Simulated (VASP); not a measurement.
# FeOsC4N4 (P-43m) in VASP: a series of runs

The runs below take FeOsC4N4 through single point, with PBE.

Everything below comes from runs of VASP 6.6.1. Logs are shortened: lines on timing, memory, paths and dates and some standing lists are left out, and cuts for length are marked.

**1. The cell of the first run**

Symmetry: P-43m, No. 215, cubic system. Conventional cell: a = 5.615 Å, b = 5.615 Å, c = 5.615 Å, α = 90.00°, β = 90.00°, γ = 90.00°. Fe (site symmetry -43m) has 4 C at 1.78 Å within 2.4 Å. Os (site symmetry -43m) has 4 N at 1.87 Å within 2.5 Å. Within 1.6 Å of C (site symmetry 3m) lie 1 N at 1.21 Å. Within 1.6 Å of N (site symmetry 3m) lie 1 C at 1.21 Å.

**2. Single point, PBE**

The input, INCAR:

```
PREC = Accurate
ENCUT = 520
EDIFF = 1E-7
ISMEAR = 0
SIGMA = 0.1
LREAL = False
LASPH = True
NELM = 100
ALGO = Normal
ISIF = 2
LWAVE = False
LCHARG = False
GGA = PE
NBANDS = 37
```

The input, KPOINTS:

```
regular mesh
0
Gamma
  8 8 8
```

The input, POSCAR:

```
FeOsC4N4
1.0
    5.6150761279      0.0000000000      0.0000000000
    0.0000000000      5.6150761279      0.0000000000
    0.0000000000      0.0000000000      5.6150761279
Fe Os C N
1 1 4 4
Direct
    0.0000000000      0.0000000000      0.0000000000
    0.5000000000      0.5000000000      0.5000000000
    0.1829174789      0.1829174789      0.1829174789
    0.1829174789      0.8170825211      0.8170825211
    0.8170825211      0.1829174789      0.8170825211
    0.8170825211      0.8170825211      0.1829174789
    0.3073928884      0.3073928884      0.3073928884
    0.3073928884      0.6926071116      0.6926071116
    0.6926071116      0.3073928884      0.6926071116
    0.6926071116      0.6926071116      0.3073928884
```

Potentials or basis: VASP PAW PBE potentials, release 64 (Fe, Os, C, N).

On the command line:

```bash
cat potpaw_PBE.64/Fe/POTCAR potpaw_PBE.64/Os/POTCAR potpaw_PBE.64/C/POTCAR potpaw_PBE.64/N/POTCAR > POTCAR
mpirun -np 1 vasp_std > vasp.out
```

OUTCAR:

```text
PREC = Accurate
   ENCUT = 520
   EDIFF = 1E-7
   ISMEAR = 0
   LREAL = False
   LASPH = True
   NELM = 100
   ISIF = 2
   GGA = PE

 ion  position               nearest neighbor table
   1  0.000  0.000  0.000-   3 1.78   4 1.78   5 1.78   6 1.78
   2  0.500  0.500  0.500-   7 1.87   8 1.87   9 1.87  10 1.87
   3  0.183  0.183  0.183-   7 1.21   1 1.78
   4  0.183  0.817  0.817-   8 1.21   1 1.78
   5  0.817  0.183  0.817-   9 1.21   1 1.78
   6  0.817  0.817  0.183-  10 1.21   1 1.78
   7  0.307  0.307  0.307-   3 1.21   2 1.87
   8  0.307  0.693  0.693-   4 1.21   2 1.87
   9  0.693  0.307  0.693-   5 1.21   2 1.87
  10  0.693  0.693  0.307-   6 1.21   2 1.87

  LATTYP: Found a simple cubic cell.
 ALAT       =     5.6150761279

  Lattice vectors:

 A1 = (   5.6150761279,   0.0000000000,   0.0000000000)
 A2 = (   0.0000000000,   5.6150761279,   0.0000000000)
 A3 = (   0.0000000000,   0.0000000000,   5.6150761279)

Analysis of symmetry for initial positions (statically):
=====================================================================
 Subroutine PRICEL returns:
 Original cell was already a primitive cell.

 Routine SETGRP: Setting up the symmetry group for a
 simple cubic supercell.

 Subroutine GETGRP returns: Found 24 space group operations
 (whereof 24 operations were pure point group operations)
 out of a pool of 48 trial point group operations.

The static configuration has the point symmetry T_d .

Analysis of symmetry for dynamics (positions and initial velocities):
=====================================================================
 Subroutine PRICEL returns:
 Original cell was already a primitive cell.

 Routine SETGRP: Setting up the symmetry group for a
 simple cubic supercell.

 Subroutine GETGRP returns: Found 24 space group operations
 (whereof 24 operations were pure point group operations)
 out of a pool of 48 trial point group operations.

The dynamic configuration has the point symmetry T_d .

 Subroutine INISYM returns: Found 24 space group operations
 (whereof 24 operations are pure point group operations),
 and found     1 'primitive' translations

----------------------------------------------------------------------------------------

                                     Primitive cell

  volume of cell :     177.0382

  direct lattice vectors                    reciprocal lattice vectors
     5.615076128  0.000000000  0.000000000     0.178091975  0.000000000  0.000000000
     0.000000000  5.615076128  0.000000000     0.000000000  0.178091975  0.000000000
     0.000000000  0.000000000  5.615076128     0.000000000  0.000000000  0.178091975

  length of vectors
     5.615076128  5.615076128  5.615076128     0.178091975  0.178091975  0.178091975

  position of ions in fractional coordinates (direct lattice)
     0.000000000  0.000000000  0.000000000
     0.500000000  0.500000000  0.500000000
     0.182917479  0.182917479  0.182917479
     0.182917479  0.817082521  0.817082521
     0.817082521  0.182917479  0.817082521
     0.817082521  0.817082521  0.182917479
     0.307392888  0.307392888  0.307392888
     0.307392888  0.692607112  0.692607112
     0.692607112  0.307392888  0.692607112
     0.692607112  0.692607112  0.307392888

  ion indices of the primitive-cell ions
   primitive index   ion index
                 1           1
                 2           2
                 3           3
                 4           4
                 5           5
                 6           6
                 7           7
                 8           8
                 9           9
                10          10

----------------------------------------------------------------------------------------

 KPOINTS: regular mesh

Automatic generation of k-mesh.
 Grid dimensions read from file:
 generate k-points for:    8    8    8

 Generating k-lattice:

  Cartesian coordinates                     Fractional coordinates (reciprocal lattice)
     0.022261497  0.000000000  0.000000000     0.125000000  0.000000000  0.000000000
     0.000000000  0.022261497  0.000000000     0.000000000  0.125000000  0.000000000
     0.000000000  0.000000000  0.022261497     0.000000000  0.000000000  0.125000000

  Length of vectors
     0.022261497  0.022261497  0.022261497

  Shift w.r.t. Gamma in fractional coordinates (k-lattice)
     0.000000000  0.000000000  0.000000000

 Subroutine IBZKPT returns following result:
 ===========================================

 Found     35 irreducible k-points:

 Following reciprocal coordinates:
            Coordinates               Weight
  0.000000  0.000000  0.000000      1.000000
  0.125000  0.000000  0.000000      6.000000
  0.250000  0.000000  0.000000      6.000000
  0.375000  0.000000  0.000000      6.000000
  0.500000  0.000000  0.000000      3.000000
  0.125000  0.125000  0.000000     12.000000
[... 16 lines left out ...]
  0.375000  0.375000  0.125000     24.000000
  0.500000  0.375000  0.125000     24.000000
[... 28 lines left out ...]
   TEBEG  =    0.0;   TEEND  =   0.0 temperature during run
   PSTRESS=    0.0 pullay stress
   NELECT =      52.0000    total number of electrons
   NUPDOWN=      -1.0000    fix difference up-down
   EMIN   =  10.00;   EMAX   =-10.00  energy-range for DOS
   EFERMI =   0.00;   METHOD = LEGACY
   ISMEAR =     0;   SIGMA  =   0.10  broadening in eV -4-tet -1-fermi 0-gaus
   EFERMI_NEDOS =   21; number of points for ismear=-14 and -15
   IALGO  =     38    algorithm
   IMIX   =      4    mixing-type and parameters
     AMIX     =   0.40;   BMIX     =  1.00
     AMIX_MAG =   1.60;   BMIX_MAG =  1.00
  volume/ion in A,a.u.               =      17.70       119.47
  Fermi-wavevector in a.u.,A,eV,Ry     =   1.088229  2.056455 16.112596  1.184242
  Thomas-Fermi vector in A             =   2.224406
   LORBIT       =      0    0 simple, 1 ext, 2 COOP (PROOUT), +10 PAW based schemes
   GGA     = PE    functional components
   LHFCALC =     F    Hartree Fock is set to
   AEXX    =    0.0000 exact exchange contribution
   IVDW    =     0    specifies the selected vdW correction
   LEPSILON=     F    determine dielectric tensor
   LRPA    =     F    only Hartree local field effects (RPA)
 non-spin polarized calculation
 Gauss-broadening in eV      SIGMA  =   0.10
  energy-cutoff  :      520.00
  volume of cell :      177.04
 maximum number of plane-waves:      4801
 NGX is ok and might be reduce to    42
   NGX = 21   NGY = 21   NGZ = 21

 number of electron      52.0000008 magnetization

 Free energy of the ion-electron system (eV)
  ---------------------------------------------------
  ext. energy  EPLUGINS =         0.00000000
  ---------------------------------------------------
  free energy    TOTEN  =       -82.88192619 eV

  energy without entropy =      -82.86052283  energy(sigma->0) =      -82.87122451

 E-fermi :   0.2974     XC(G=0):  -7.9870

 val. band max:        0.2755408120   @ k =   0.1250   0.1250   0.0000
 cond. band min:       0.3131186354   @ k =   0.5000   0.2500   0.1250
 fundamental gap:      0.0375778234
 Fermi energy:         0.2973636187

 k-point     1 :       0.0000    0.0000    0.0000
  band No.  band energies     occupation
      1     -18.3143      2.00000
      2     -18.0699      2.00000
      3     -18.0699      2.00000
      4     -18.0699      2.00000
      5      -9.9759      2.00000
      6      -9.2529      2.00000
[... 29 lines left out ...]
     36       5.3548      0.00000
     37       5.3642      0.00000

 k-point     2 :       0.1250    0.0000    0.0000
  band No.  band energies     occupation
      1     -18.3074      2.00000
      2     -18.0767      2.00000
      3     -18.0699      2.00000
      4     -18.0699      2.00000
      5      -9.9567      2.00000
      6      -9.2822      2.00000
[... 29 lines left out ...]
     36       5.3199      0.00000
     37       5.3427      0.00000
[... 838 lines left out ...]
     36       5.2111      0.00000
     37       5.4013      0.00000

 k-point    24 :       0.5000    0.3750    0.1250
  band No.  band energies     occupation
      1     -18.2302      2.00000
      2     -18.1104      2.00000
      3     -18.0927      2.00000
      4     -18.0882      2.00000
      5      -9.8496      2.00000
      6      -9.4463      2.00000
[... 29 lines left out ...]
     36       5.1988      0.00000
     37       5.3509      0.00000

 [... further k-points ...]

------------------------ aborting loop because EDIFF is reached ----------------------------------------

  FORCE on cell =-STRESS in cart. coord.  units (eV):
  Direction    XX          YY          ZZ          XY          YZ          ZX
  --------------------------------------------------------------------------------------
  -------------------------------------------------------------------------------------
  Total        0.8950749      0.8950749      0.8950749     -0.0000000      0.0000000     -0.0000000
  in kB        8.1003354      8.1003354      8.1003354     -0.0000000      0.0000000     -0.0000000
  external PRESSURE =       8.1003354 kB  Pullay stress =       0.0000000 kB

 VOLUME and BASIS-vectors are now :
 -----------------------------------------------------------------------------
  energy-cutoff  :      520.00
  volume of cell :      177.04
      direct lattice vectors                 reciprocal lattice vectors
     5.615076128  0.000000000  0.000000000     0.178091975  0.000000000  0.000000000
     0.000000000  5.615076128  0.000000000     0.000000000  0.178091975  0.000000000
     0.000000000  0.000000000  5.615076128     0.000000000  0.000000000  0.178091975

 POSITION                                       TOTAL-FORCE (eV/Angst)
 -----------------------------------------------------------------------------------
      0.00000      0.00000      0.00000         0.000000     -0.000000     -0.000000
      2.80754      2.80754      2.80754         0.000000     -0.000000     -0.000000
      1.02710      1.02710      1.02710        -0.031921     -0.031921     -0.031921
      1.02710      4.58798      4.58798        -0.031921      0.031921      0.031921
      4.58798      1.02710      4.58798         0.031921     -0.031921      0.031921
      4.58798      4.58798      1.02710         0.031921      0.031921     -0.031921
      1.72603      1.72603      1.72603        -0.059300     -0.059300     -0.059300
      1.72603      3.88904      3.88904        -0.059300      0.059300      0.059300
      3.88904      1.72603      3.88904         0.059300     -0.059300      0.059300
      3.88904      3.88904      1.72603         0.059300      0.059300     -0.059300
 -----------------------------------------------------------------------------------
    total drift:                               -0.000000     -0.000000     -0.000000

  FREE ENERGIE OF THE ION-ELECTRON SYSTEM (eV)
  ---------------------------------------------------
  free  energy   TOTEN  =       -82.8819261896 eV

  energy  without entropy=      -82.8605228295  energy(sigma->0) =      -82.87122451
```

It took 4.3 min on 1 thread of Intel Xeon 6975P-C (Granite Rapids), shared host; peak memory 0.4 GiB.

What came out:

* Free energy: -82.8819 eV
* Pressure: 0.8 GPa
* Largest force: 0.103 eV/Å
* Band gap on the k mesh: zero (bands 26 and 27 overlap by 0.52 eV)

Forces in eV/Å, atoms in the order of the input:
```
Fe   0.000  0.000  0.000
Os   0.000  0.000  0.000
C   -0.032 -0.032 -0.032
C   -0.032  0.032  0.032
C    0.032 -0.032  0.032
C    0.032  0.032 -0.032
N   -0.059 -0.059 -0.059
N   -0.059  0.059  0.059
N    0.059 -0.059  0.059
N    0.059  0.059 -0.059
```

Caveat: spin-orbit coupling is left out, which moves the levels of the heavy elements; the run has no spin polarisation. With open d or f shells a metallic result of PBE can be an artefact of self-interaction; +U or a hybrid may open a gap.

**3. Single point, PBE, collinear spin, ferromagnetic start**

This run uses another cell than the first one, of 17.75 Å³/atom.

The input, INCAR:

```
SYSTEM = FeOsC4N4
PREC = Accurate ; ENCUT = 520
EDIFF = 1E-7 ; ISMEAR = 0
SIGMA = 0.1 ; LREAL = .FALSE.
LASPH = .TRUE. ; NELM = 150
ALGO = Normal ; ISIF = 2
LWAVE = .FALSE. ; LCHARG = .TRUE.
ISPIN = 2 ; MAGMOM = 4 1 0 0 0 0 0 0 0 0
LORBIT = 11 ; LMAXMIX = 4
GGA = PE ; LELF = .TRUE.
LVHAR = .TRUE. ; NBANDS = 41
```

The input, KPOINTS:

```
regular mesh
0
G
  4 4 4
  0 0 0
```

The input, POSCAR:

```
FeOsC4N4
1.0
    5.6202256281      0.0000000000      0.0000000000
    0.0000000000      5.6202256281      0.0000000000
    0.0000000000      0.0000000000      5.6202256281
Fe Os C N
1 1 4 4
Direct
    0.0000000000      0.0000000000      0.0000000000
    0.5000000000      0.5000000000      0.5000000000
    0.1829591384      0.1829591384      0.1829591384
    0.1829591384      0.8170408616      0.8170408616
    0.8170408616      0.1829591384      0.8170408616
    0.8170408616      0.8170408616      0.1829591384
    0.3073746200      0.3073746200      0.3073746200
    0.3073746200      0.6926253800      0.6926253800
    0.6926253800      0.3073746200      0.6926253800
    0.6926253800      0.6926253800      0.3073746200
```

Potentials or basis: VASP PAW PBE potentials, release 64 (Fe, Os, C, N).

On the command line:

```bash
cat potpaw_PBE.64/Fe/POTCAR potpaw_PBE.64/Os/POTCAR potpaw_PBE.64/C/POTCAR potpaw_PBE.64/N/POTCAR > POTCAR
mpirun -np 1 vasp_std > vasp.out
```

Run time: 3.9 min. Hardware: 1 thread of Intel Xeon 6975P-C (Granite Rapids), shared host; peak memory 0.4 GiB.

It converged, with:

| Quantity | Value |
| --- | --- |
| Free energy | -82.9138 eV |
| Pressure | 0.5 GPa |
| Largest force | 0.126 eV/Å |
| Band gap on the k mesh | zero (filled and empty bands overlap) |
| Net moment | -0.01 μB per cell |
| Valence electrons inside the program's atomic spheres | Fe 8.05; Os 7.66; C 2.52; N 3.89 |

Forces on the atoms (eV/Å):
```
Fe   0.000  0.000  0.000
Os   0.000  0.000  0.000
C   -0.015 -0.015 -0.015
C   -0.015  0.015  0.015
C    0.015 -0.015  0.015
C    0.015  0.015 -0.015
N   -0.073 -0.073 -0.073
N   -0.073  0.073  0.073
N    0.073 -0.073  0.073
N    0.073  0.073 -0.073
```

Levels at points of the mesh, in eV from the Fermi level:
Spin up:
| k point | band 24 | band 25 | band 26 | band 27 | band 28 | band 29 |
| --- | --- | --- | --- | --- | --- | --- |
| (0.00, 0.00, 0.00) | -0.98 | -0.98 | -0.36 | -0.36 | 0.77 | 0.77 |
| (0.50, 0.00, 0.00) | -1.28 | -0.89 | -0.89 | 0.57 | 0.77 | 1.05 |
| (0.50, 0.50, 0.00) | -1.21 | -0.67 | -0.67 | 0.56 | 0.73 | 0.89 |
| (0.50, 0.50, 0.50) | -0.64 | -0.64 | -0.23 | -0.23 | 0.73 | 0.73 |
Spin down:
| k point | band 24 | band 25 | band 26 | band 27 | band 28 | band 29 |
| --- | --- | --- | --- | --- | --- | --- |
| (0.00, 0.00, 0.00) | -0.98 | -0.98 | -0.36 | -0.36 | 0.77 | 0.77 |
| (0.50, 0.00, 0.00) | -1.28 | -0.89 | -0.89 | 0.56 | 0.77 | 1.05 |
| (0.50, 0.50, 0.00) | -1.21 | -0.67 | -0.67 | 0.55 | 0.73 | 0.89 |
| (0.50, 0.50, 0.50) | -0.64 | -0.64 | -0.23 | -0.23 | 0.73 | 0.73 |

Caveat: the moments typed at the start vanished in this run; spin-orbit coupling is left out, which moves the levels of the heavy elements. With open d or f shells a metallic result of PBE can be an artefact of self-interaction; +U or a hybrid may open a gap.

**4. Single point, PBE, collinear spin, ferromagnetic start**

This run uses another cell than the first one, of 20.34 Å³/atom.

The input, INCAR:

```
SYSTEM = FeOsC4N4
PREC = Accurate
ENCUT = 520
EDIFF = 1E-6
ISMEAR = 0
SIGMA = 0.1
LREAL = .False.
LASPH = .True.
NELM = 150
ALGO = Normal
ISIF = 2
LWAVE = .False.
LCHARG = .False.
ISPIN = 2
MAGMOM = 4 1 0 0 0 0 0 0 0 0
LORBIT = 11
LMAXMIX = 4
GGA = PE
NBANDS = 41
```

The input, KPOINTS:

```
Automatic mesh
0
Gamma
  4 4 4
  0 0 0
```

The input, POSCAR:

```
FeOsC4N4
1.0
    5.8808898400      0.0000000000      0.0000000000
    0.0000000000      5.8808898400      0.0000000000
    0.0000000000      0.0000000000      5.8808898400
Fe Os C N
1 1 4 4
Direct
    0.0000000000      0.0000000000      0.0000000000
    0.5000000000      0.5000000000      0.5000000000
    0.1902611400      0.1902611400      0.1902611400
    0.1902611400      0.8097388600      0.8097388600
    0.8097388600      0.1902611400      0.8097388600
    0.8097388600      0.8097388600      0.1902611400
    0.3051246800      0.3051246800      0.3051246800
    0.3051246800      0.6948753200      0.6948753200
    0.6948753200      0.3051246800      0.6948753200
    0.6948753200      0.6948753200      0.3051246800
```

On the command line:

```bash
cat potpaw_PBE.64/Fe/POTCAR potpaw_PBE.64/Os/POTCAR potpaw_PBE.64/C/POTCAR potpaw_PBE.64/N/POTCAR > POTCAR
mpirun -np 1 vasp_std > vasp.out
```

It took 4.4 min on 1 thread of Intel Xeon 6975P-C (Granite Rapids), shared host; peak memory 0.47 GiB.

Results (log left out):

| Quantity | Value |
| --- | --- |
| Free energy | -82.3272 eV |
| Pressure | -0.5 GPa |
| Largest force | 3.316 eV/Å |
| Band gap on the k mesh | zero (filled and empty bands overlap) |
| Net moment | 2.00 μB per cell |
| Site moments | Fe +2.75; Os -0.74; C -0.06; N +0.06 μB |
| Valence electrons inside the program's atomic spheres | Fe 7.29; Os 7.15; C 2.58; N 3.91 |

Forces in eV/Å, atoms in the order of the input:
```
Fe   0.000  0.000  0.000
Os   0.000  0.000  0.000
C   -1.428 -1.428 -1.428
C   -1.428  1.428  1.428
C    1.428 -1.428  1.428
C    1.428  1.428 -1.428
N    1.914  1.914  1.914
N    1.914 -1.914 -1.914
N   -1.914  1.914 -1.914
N   -1.914 -1.914  1.914
```

Levels at points of the mesh, in eV from the Fermi level:
Spin up:
```
           k point  band 23  band 24  band 25  band 26  band 27  band 28  band 29  band 30  band 31  band 32
(0.00, 0.00, 0.00)    -1.23    -1.23    -1.23    -0.74    -0.74     0.53     0.53     0.53     4.55     4.59
(0.50, 0.00, 0.00)    -1.88    -1.30    -1.30    -0.94    -0.38     0.78     0.93     0.93     3.96     3.96
(0.50, 0.50, 0.00)    -1.76    -1.23    -1.23    -0.93    -0.40     0.76     0.91     0.91     3.95     3.95
(0.50, 0.50, 0.50)    -1.14    -1.14    -1.14    -0.66    -0.66     0.68     0.68     0.68     4.51     4.51
```
Spin down:
```
           k point  band 22  band 23  band 24  band 25  band 26  band 27  band 28  band 29
(0.00, 0.00, 0.00)    -1.75    -0.37    -0.37    -0.37     0.23     0.23     1.14     1.14
(0.50, 0.00, 0.00)    -1.13    -0.83    -0.28    -0.24    -0.24     0.62     1.17     1.28
(0.50, 0.50, 0.00)    -1.11    -0.84    -0.29    -0.04    -0.04     0.64     1.09     1.09
(0.50, 0.50, 0.50)    -1.69    -0.10    -0.10    -0.10     0.24     0.24     1.08     1.08
```

Caveat: spin-orbit coupling is left out, which moves the levels of the heavy elements; a cell with one magnetic atom can't hold antiferromagnetic order, which such compounds often take; forces of over 1 eV/Å act on the atoms, so gaps and moduli don't describe the material at rest.

The gap in the log of VASP goes by the Fermi energy; the results here count the filled bands.